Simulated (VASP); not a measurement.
# Co (P6_3/mmc) in VASP: a series of runs

Aim: see how the results for Co move with the level of theory and the settings. Levels: revPBE, r2SCAN. Tasks: single point.

Program: VASP 6.6.1. These are calculated values, not measurements. Logs are shortened: lines on timing, memory, paths and dates and some standing lists are left out, and cuts for length are marked.

## Step 1: The cell of the first run

It takes space group P6_3/mmc (No. 194, hexagonal). Conventional cell: a = 2.519 Å, b = 2.519 Å, c = 8.247 Å, α = 90.00°, β = 90.00°, γ = 120.00°. Within 3.3 Å of Co (site symmetry -6m2) lie 12 Co at 2.52 Å. Co (site symmetry -3m) has 12 Co at 2.52 Å within 3.3 Å.

## Step 2: Single point, revPBE, collinear spin, ferromagnetic start

Contents of INCAR:

```
PREC = Accurate ; ENCUT = 520
EDIFF = 1E-6 ; ISMEAR = -1
SIGMA = 0.05 ; LREAL = False
LASPH = True ; NELM = 150
ALGO = Normal ; ISIF = 2
LWAVE = False ; LCHARG = False
ISPIN = 2 ; MAGMOM = 2 2 2 2
LORBIT = 11 ; LMAXMIX = 4
GGA = RE ; NBANDS = 30
```

Contents of KPOINTS:

```
Automatic mesh
0
Gamma
  12 12 4
```

Contents of POSCAR:

```
Co
1.0
    2.5190164704      0.0000000000      0.0000000000
   -1.2595082352      2.1815322559      0.0000000000
    0.0000000000      0.0000000000      8.2468668932
Co
4
Direct
    0.6666666667      0.3333333333      0.7500000000
    0.0000000000      0.0000000000      0.5000000000
    0.3333333333      0.6666666667      0.2500000000
    0.0000000000      0.0000000000      0.0000000000
```

Potentials or basis: VASP PAW PBE potentials, release 64 (Co).

On the command line:

```bash
$ cat potpaw_PBE.64/Co/POTCAR > POTCAR
$ mpirun -np 1 vasp_std > vasp.out
```

OUTCAR:

```text
PREC = Accurate
   ENCUT = 520
   EDIFF = 1E-6
   ISMEAR = -1
   LREAL = False
   LASPH = True
   NELM = 150
   ISIF = 2
   ISPIN = 2
   LORBIT = 11
   GGA = RE

 ion  position               nearest neighbor table
   1  0.667  0.333  0.750-   2 2.52   4 2.52   2 2.52   4 2.52   2 2.52   4 2.52
   2  0.000  0.000  0.500-   1 2.52   3 2.52   3 2.52   1 2.52   1 2.52   3 2.52
   3  0.333  0.667  0.250-   2 2.52   4 2.52   2 2.52   4 2.52   2 2.52   4 2.52
   4  0.000  0.000  0.000-   1 2.52   3 2.52   3 2.52   1 2.52   1 2.52   3 2.52

  LATTYP: Found a hexagonal cell.
 ALAT       =     2.5190164704
 C/A-ratio  =     3.2738439745

  Lattice vectors:

 A1 = (   2.5190164704,   0.0000000000,   0.0000000000)
 A2 = (  -1.2595082352,   2.1815322559,   0.0000000000)
 A3 = (   0.0000000000,   0.0000000000,   8.2468668932)

Analysis of symmetry for initial positions (statically):
=====================================================================
 Subroutine PRICEL returns:
 Original cell was already a primitive cell.

 Routine SETGRP: Setting up the symmetry group for a
 hexagonal supercell.

 Subroutine GETGRP returns: Found 24 space group operations
 (whereof 12 operations were pure point group operations)
 out of a pool of 24 trial point group operations.

The static configuration has the point symmetry D_3d.
 The point group associated with its full space group is D_6h.

Analysis of symmetry for dynamics (positions and initial velocities):
=====================================================================
 Subroutine PRICEL returns:
 Original cell was already a primitive cell.

 Routine SETGRP: Setting up the symmetry group for a
 hexagonal supercell.

 Subroutine GETGRP returns: Found 24 space group operations
 (whereof 12 operations were pure point group operations)
 out of a pool of 24 trial point group operations.

The dynamic configuration has the point symmetry D_3d.
 The point group associated with its full space group is D_6h.

Analysis of structural, dynamic, and magnetic symmetry:
=====================================================================
 Subroutine PRICEL returns:
 Original cell was already a primitive cell.

 Routine SETGRP: Setting up the symmetry group for a
 hexagonal supercell.

 Subroutine GETGRP returns: Found 24 space group operations
 (whereof 12 operations were pure point group operations)
 out of a pool of 24 trial point group operations.

The overall configuration has the point symmetry D_3d.
 The point group associated with its full space group is D_6h.

 Subroutine INISYM returns: Found 24 space group operations
 (whereof 12 operations are pure point group operations),
 and found     1 'primitive' translations

----------------------------------------------------------------------------------------

                                     Primitive cell

  volume of cell :      45.3191

  direct lattice vectors                    reciprocal lattice vectors
     2.519016470  0.000000000  0.000000000     0.396980334  0.229196703  0.000000000
    -1.259508235  2.181532256  0.000000000     0.000000000  0.458393406  0.000000000
     0.000000000  0.000000000  8.246866893     0.000000000  0.000000000  0.121258171

  length of vectors
     2.519016470  2.519016470  8.246866893     0.458393406  0.458393406  0.121258171

  position of ions in fractional coordinates (direct lattice)
     0.666666667  0.333333333  0.750000000
     0.000000000  0.000000000  0.500000000
     0.333333333  0.666666667  0.250000000
     0.000000000  0.000000000  0.000000000

  ion indices of the primitive-cell ions
   primitive index   ion index
                 1           1
                 2           2
                 3           3
                 4           4

----------------------------------------------------------------------------------------

 KPOINTS: Automatic mesh

Automatic generation of k-mesh.
 Grid dimensions read from file:
 generate k-points for:   12   12    4

 Generating k-lattice:

  Cartesian coordinates                     Fractional coordinates (reciprocal lattice)
     0.033081695  0.019099725  0.000000000     0.083333333  0.000000000  0.000000000
     0.000000000  0.038199450  0.000000000     0.000000000  0.083333333  0.000000000
     0.000000000  0.000000000  0.030314543     0.000000000  0.000000000  0.250000000

  Length of vectors
     0.038199450  0.038199450  0.030314543

  Shift w.r.t. Gamma in fractional coordinates (k-lattice)
     0.000000000  0.000000000  0.000000000

 Subroutine IBZKPT returns following result:
 ===========================================

 Found     57 irreducible k-points:

 Following reciprocal coordinates:
            Coordinates               Weight
  0.000000  0.000000  0.000000      1.000000
  0.083333 -0.000000  0.000000      6.000000
  0.166667 -0.000000  0.000000      6.000000
  0.250000  0.000000  0.000000      6.000000
  0.333333  0.000000  0.000000      6.000000
  0.416667  0.000000  0.000000      6.000000
[... 16 lines left out ...]
  0.250000  0.000000  0.250000     12.000000
  0.333333  0.000000  0.250000     12.000000
 [... further k-points ...]
   k-points           NKPTS =     57   k-points in BZ     NKDIM =     57   number of bands    NBANDS=     30
   number of dos      NEDOS =    301   number of ions     NIONS =      4
   total plane-waves  NPLWV =  25600
   dimension x,y,z NGX =    20 NGY =   20 NGZ =   64
   dimension x,y,z NGXF=    40 NGYF=   40 NGZF=  128
   ions per type =               4
   NGX,Y,Z   is equivalent  to a cutoff of  13.20, 13.20, 12.90 a.u.
   NGXF,Y,Z  is equivalent  to a cutoff of  26.40, 26.40, 25.80 a.u.
 SYSTEM =  unknown system
   PREC   = accura    normal or accurate (medium, high low for compatibility)
   ISTART =      0    job   : 0-new  1-cont  2-samecut
   ICHARG =      2    charge: 1-file 2-atom 10-const
   ISPIN  =      2    spin polarized calculation?
   LNONCOLLINEAR =      F non collinear calculations
   LSORBIT =      F    spin-orbit coupling
   LASPH  =      T    aspherical Exc in radial PAW
   ENCUT  =  520.0 eV  38.22 Ry    6.18 a.u.   4.68  4.68 15.33*2*pi/ulx,y,z
   NELM   =    150;   NELMIN=  2; NELMDL= -5     # of ELM steps
   EDIFF  = 0.1E-05   stopping-criterion for ELM
   LREAL  =      F    real-space projection
   EDIFFG = 0.1E-04   stopping-criterion for IOM
   NSW    =      0    number of steps for IOM
   IBRION =     -1    ionic relax: 0-MD 1-quasi-New 2-CG
   NFREE  =      0    steps in history (QN), initial steepest desc. (CG)
   ISIF   =      2    stress and relaxation
   ISYM   =      2    0-nonsym 1-usesym 2-fastsym
   POTIM  = 0.5000    time-step for ionic-motion
   TEBEG  =    0.0;   TEEND  =   0.0 temperature during run
   PSTRESS=    0.0 pullay stress
   NELECT =      36.0000    total number of electrons
   NUPDOWN=      -1.0000    fix difference up-down
   EMIN   =  10.00;   EMAX   =-10.00  energy-range for DOS
   EFERMI =   0.00;   METHOD = LEGACY
   ISMEAR =    -1;   SIGMA  =   0.05  broadening in eV -4-tet -1-fermi 0-gaus
   EFERMI_NEDOS =   21; number of points for ismear=-14 and -15
   IALGO  =     38    algorithm
   IMIX   =      4    mixing-type and parameters
     AMIX     =   0.40;   BMIX     =  1.00
     AMIX_MAG =   1.60;   BMIX_MAG =  1.00
  volume/ion in A,a.u.               =      11.33        76.46
  Fermi-wavevector in a.u.,A,eV,Ry     =   1.516172  2.865150 31.276765  2.298777
  Thomas-Fermi vector in A             =   2.625597
   LORBIT       =     11    0 simple, 1 ext, 2 COOP (PROOUT), +10 PAW based schemes
   GGA     = RE    functional components
   LHFCALC =     F    Hartree Fock is set to
   AEXX    =    0.0000 exact exchange contribution
   IVDW    =     0    specifies the selected vdW correction
   LEPSILON=     F    determine dielectric tensor
   LRPA    =     F    only Hartree local field effects (RPA)
 spin polarized calculation
  energy-cutoff  :      520.00
  volume of cell :       45.32
 maximum number of plane-waves:      1242
 NGX is ok and might be reduce to    20

 number of electron      36.0000022 magnetization       6.7896762

 Free energy of the ion-electron system (eV)
  ---------------------------------------------------
  ext. energy  EPLUGINS =         0.00000000
  ---------------------------------------------------
  free energy    TOTEN  =       -26.48173082 eV

  energy without entropy =      -26.44826579  energy(sigma->0) =      -26.46499831

 E-fermi :   9.8314     XC(G=0): -13.0704

 val. band max:        9.8309383691   @ k =   0.2500   0.1667   0.2500
 cond. band min:       9.8383211268   @ k =   0.1667   0.0833   0.0000
 fundamental gap:      0.0073827576
 Fermi energy:         9.8313985265

 spin component 1

 k-point     1 :       0.0000    0.0000    0.0000
  band No.  band energies     occupation
      1       1.1134      1.00000
      2       3.2413      1.00000
      3       3.2719      1.00000
      4       4.8020      1.00000
      5       6.8361      1.00000
      6       6.8661      1.00000
[... 781 lines left out ...]
     29      23.9644      0.00000
     30      24.7882      0.00000

 [... further k-points ...]

 spin component 2

 k-point     1 :       0.0000    0.0000    0.0000
  band No.  band energies     occupation
      1       1.0830      1.00000
      2       3.2964      1.00000
      3       3.3001      1.00000
      4       5.7619      1.00000
      5       8.2418      1.00000
      6       8.3101      1.00000
[... 781 lines left out ...]
     29      24.3072      0.00000
     30      25.1602      0.00000

 [... further k-points ...]
[... 5 lines left out ...]
  --------------------------------------------------------------------------------------
  -------------------------------------------------------------------------------------
  Total       -0.7418505     -0.7418505     -1.5830882     -0.0000000      0.0000000      0.0000000
  in kB      -26.2268017    -26.2268017    -55.9672633     -0.0000000      0.0000000      0.0000000
  external PRESSURE =     -36.1402889 kB  Pullay stress =       0.0000000 kB

 VOLUME and BASIS-vectors are now :
 -----------------------------------------------------------------------------
  energy-cutoff  :      520.00
  volume of cell :       45.32
      direct lattice vectors                 reciprocal lattice vectors
     2.519016470  0.000000000  0.000000000     0.396980334  0.229196703  0.000000000
    -1.259508235  2.181532256  0.000000000     0.000000000  0.458393406  0.000000000
     0.000000000  0.000000000  8.246866893     0.000000000  0.000000000  0.121258171

 POSITION                                       TOTAL-FORCE (eV/Angst)
 -----------------------------------------------------------------------------------
      1.25951      0.72718      6.18515         0.000000     -0.000000      0.000000
      0.00000      0.00000      4.12343        -0.000000      0.000000     -0.000000
     -0.00000      1.45435      2.06172        -0.000000      0.000000     -0.000000
      0.00000      0.00000      0.00000        -0.000000      0.000000     -0.000000
 -----------------------------------------------------------------------------------
    total drift:                                0.000000     -0.000000      0.000000

  FREE ENERGIE OF THE ION-ELECTRON SYSTEM (eV)
  ---------------------------------------------------
  free  energy   TOTEN  =       -26.4817308236 eV

  energy  without entropy=      -26.4482657928  energy(sigma->0) =      -26.46499831

 total charge

# of ion       s       p       d       tot
------------------------------------------
    1        0.475   0.491   7.223   8.188
    2        0.475   0.487   7.231   8.193
    3        0.475   0.491   7.223   8.188
    4        0.475   0.487   7.231   8.193
--------------------------------------------------
tot          1.900   1.956  28.907  32.763

 magnetization (x)

# of ion       s       p       d       tot
------------------------------------------
    1       -0.012  -0.053   1.798   1.733
    2       -0.012  -0.050   1.781   1.718
    3       -0.012  -0.053   1.798   1.733
    4       -0.012  -0.050   1.781   1.718
--------------------------------------------------
tot         -0.050  -0.207   7.159   6.903
```

Run time: 1.9 min. Hardware: 1 thread of Oxide Virtual Turin-like, shared host; peak memory 0.22 GiB.

What came out:

* Free energy: -26.4817 eV
* Pressure: -3.6 GPa
* Net moment: 6.79 μB per cell
* Site moments: Co +1.73, +1.72 (each value once) μB
* Valence electrons inside the program's atomic spheres: Co 8.19

Levels at points of the mesh, in eV from the Fermi level:
Spin up:
| k point | band 18 | band 19 | band 20 | band 21 | band 22 | band 23 | band 24 | band 25 | band 26 | band 27 |
| --- | --- | --- | --- | --- | --- | --- | --- | --- | --- | --- |
| (0.00, 0.00, 0.00) | -1.61 | -1.61 | -1.32 | -1.32 | -0.96 | -0.96 | -0.25 | 5.73 | 14.15 | 14.15 |
| (0.50, 0.00, 0.00) | -0.73 | -0.72 | -0.70 | 0.26 | 1.33 | 2.25 | 2.87 | 6.53 | 6.55 | 9.95 |
| (0.00, 0.00, 0.50) | -1.75 | -1.75 | -1.75 | -1.11 | -1.11 | -1.11 | -1.11 | 8.70 | 8.70 | 20.17 |
| (0.50, 0.00, 0.50) | -0.85 | -0.74 | -0.74 | 1.10 | 1.10 | 2.60 | 2.60 | 6.91 | 6.91 | 8.79 |
Spin down:
| k point | band 12 | band 13 | band 14 | band 15 | band 16 | band 17 |
| --- | --- | --- | --- | --- | --- | --- |
| (0.00, 0.00, 0.00) | -0.75 | -0.75 | -0.72 | -0.72 | -0.35 | 0.11 |
| (0.50, 0.00, 0.00) | -0.05 | -0.01 | 0.47 | 1.14 | 1.16 | 1.18 |
| (0.00, 0.00, 0.50) | -0.93 | -0.84 | -0.84 | -0.84 | -0.84 | 0.27 |
| (0.50, 0.00, 0.50) | -0.74 | -0.22 | -0.22 | 0.80 | 0.80 | 1.16 |

Caveat: the cell stands under tension; the PAW data sets were made with another functional, which shifts forces and pressure a little.

## Step 3: Single point, r2SCAN, collinear spin, ferromagnetic start

This run uses another cell than the first one, of 10.26 Å³/atom.

Contents of POSCAR:

```
Co
1.0
    2.4371717178      0.0000000000      0.0000000000
   -1.2185858589      2.1106526210      0.0000000000
    0.0000000000      0.0000000000      7.9789199430
Co
4
Direct
    0.6666666667      0.3333333333      0.7500000000
    0.0000000000      0.0000000000      0.5000000000
    0.3333333333      0.6666666667      0.2500000000
    0.0000000000      0.0000000000      0.0000000000
```

Contents of INCAR.step1:

```
  ALGO = Normal
  EDIFF = 1E-4
  ENCUT = 520
  GGA = PE
  ISMEAR = -1
  ISPIN = 2
  LASPH = True
  LCHARG = False
  LMAXMIX = 4
  LREAL = False
  LWAVE = True
  MAGMOM = 2 2 2 2
  NBANDS = 30
  NELM = 150
  PREC = Accurate
  SIGMA = 0.05
```

Contents of INCAR.step2:

```
  ALGO = Normal
  EDIFF = 1E-7
  ENCUT = 520
  ISIF = 2
  ISMEAR = -1
  ISPIN = 2
  ISTART = 1
  LASPH = True
  LCHARG = False
  LMAXMIX = 4
  LMIXTAU = True
  LORBIT = 11
  LREAL = False
  LWAVE = False
  MAGMOM = 2 2 2 2
  METAGGA = R2SCAN
  NBANDS = 30
  NELM = 150
  PREC = Accurate
  SIGMA = 0.05
```

Contents of KPOINTS:

```
k-points
0
Gamma
  12 12 4
```

Potentials or basis: VASP PAW PBE potentials, release 64 (Co).

On the command line:

```bash
$ cat potpaw_PBE.64/Co/POTCAR > POTCAR
$ cp INCAR.step1 INCAR
$ mpirun -np 1 vasp_std > vasp.out
$ cp INCAR.step2 INCAR
$ mpirun -np 1 vasp_std > vasp.out
```

OUTCAR:

```text
EDIFF = 1E-7
   ENCUT = 520
   ISIF = 2
   ISMEAR = -1
   ISPIN = 2
   ISTART = 1
   LASPH = True
   LORBIT = 11
   LREAL = False
   METAGGA = R2SCAN
   NELM = 150
   PREC = Accurate

 ion  position               nearest neighbor table
   1  0.667  0.333  0.750-   2 2.44   4 2.44   2 2.44   4 2.44   2 2.44   4 2.44
   2  0.000  0.000  0.500-   1 2.44   3 2.44   1 2.44   3 2.44   1 2.44   3 2.44
   3  0.333  0.667  0.250-   2 2.44   4 2.44   2 2.44   4 2.44   2 2.44   4 2.44
   4  0.000  0.000  0.000-   1 2.44   3 2.44   1 2.44   3 2.44   1 2.44   3 2.44

  LATTYP: Found a hexagonal cell.
 ALAT       =     2.4371717178
[... 1816 lines left out ...]
     2.437171718  0.000000000  0.000000000     0.410311671  0.236893554  0.000000000
    -1.218585859  2.110652621  0.000000000     0.000000000  0.473787107  0.000000000
     0.000000000  0.000000000  7.978919943     0.000000000  0.000000000  0.125330246

 POSITION                                       TOTAL-FORCE (eV/Angst)
 -----------------------------------------------------------------------------------
      1.21859      0.70355      5.98419        -0.000000     -0.000000      0.000000
      0.00000      0.00000      3.98946         0.000000      0.000000     -0.000000
     -0.00000      1.40710      1.99473        -0.000000      0.000000      0.000000
      0.00000      0.00000      0.00000         0.000000      0.000000     -0.000000
 -----------------------------------------------------------------------------------
    total drift:                                0.000000     -0.000000      0.000000

  FREE ENERGIE OF THE ION-ELECTRON SYSTEM (eV)
  ---------------------------------------------------
  free  energy   TOTEN  =       -52.8439152937 eV

  energy  without entropy=      -52.8208160917  energy(sigma->0) =      -52.83236569

 total charge

# of ion       s       p       d       tot
------------------------------------------
    1        0.535   0.615   7.257   8.407
    2        0.537   0.611   7.268   8.416
    3        0.535   0.615   7.257   8.407
    4        0.537   0.611   7.268   8.416
--------------------------------------------------
tot          2.144   2.453  29.049  33.646

 magnetization (x)

# of ion       s       p       d       tot
------------------------------------------
    1       -0.008  -0.078   1.901   1.815
    2       -0.009  -0.076   1.876   1.791
    3       -0.008  -0.078   1.901   1.815
    4       -0.009  -0.076   1.876   1.791
--------------------------------------------------
tot         -0.034  -0.308   7.555   7.212
```

OSZICAR.step1:

```text
N       E                     dE             d eps       ncg     rms          rms(c)
DAV:   1     0.238532898122E+03    0.23853E+03   -0.15570E+04  7016   0.165E+03
DAV:   2    -0.166326629005E+02   -0.25517E+03   -0.23742E+03  6846   0.310E+02
DAV:   3    -0.317454029125E+02   -0.15113E+02   -0.14209E+02  7602   0.101E+02
DAV:   4    -0.320276299416E+02   -0.28223E+00   -0.28182E+00  8606   0.137E+01
DAV:   5    -0.320390156118E+02   -0.11386E-01   -0.11385E-01  9220   0.214E+00    0.224E+01
DAV:   6    -0.285913496713E+02    0.34477E+01   -0.22744E+01  7646   0.714E+01    0.900E+00
DAV:   7    -0.285130043653E+02    0.78345E-01   -0.45484E+00  7932   0.378E+01    0.119E+01
DAV:   8    -0.286452784517E+02   -0.13227E+00   -0.56930E+00  7996   0.461E+01    0.119E+01
DAV:   9    -0.280494679956E+02    0.59581E+00   -0.15280E+00  8390   0.244E+01    0.250E+00
DAV:  10    -0.280278158467E+02    0.21652E-01   -0.12073E-01  8524   0.405E+00    0.732E-01
DAV:  11    -0.280268889713E+02    0.92688E-03   -0.11120E-02  8152   0.945E-01    0.384E-01
DAV:  12    -0.280272214263E+02   -0.33245E-03   -0.85322E-04  7218   0.375E-01    0.146E-01
DAV:  13    -0.280274503402E+02   -0.22891E-03   -0.28881E-04  5652   0.172E-01    0.958E-02
DAV:  14    -0.280274333284E+02    0.17012E-04   -0.13586E-04  3798   0.227E-01
   1 F= -.28027433E+02 E0= -.28009720E+02  d E =-.354275E-01  mag=     6.3533
```

Wall time 17 min (1 thread of Oxide Virtual Turin-like, shared host); peak memory 0.2 GiB.

Results:

```
Free energy                                           : -52.8439 eV
Pressure                                              : 10.1 GPa
Net moment                                            : 7.02 μB per cell
Site moments                                          : Co +1.81, +1.79 (each value once) μB
Valence electrons inside the program's atomic spheres : Co 8.41, 8.42 (each value once)
```

Caveat: the cell stands under pressure; the PAW data sets were made with another functional, which shifts forces and pressure a little.
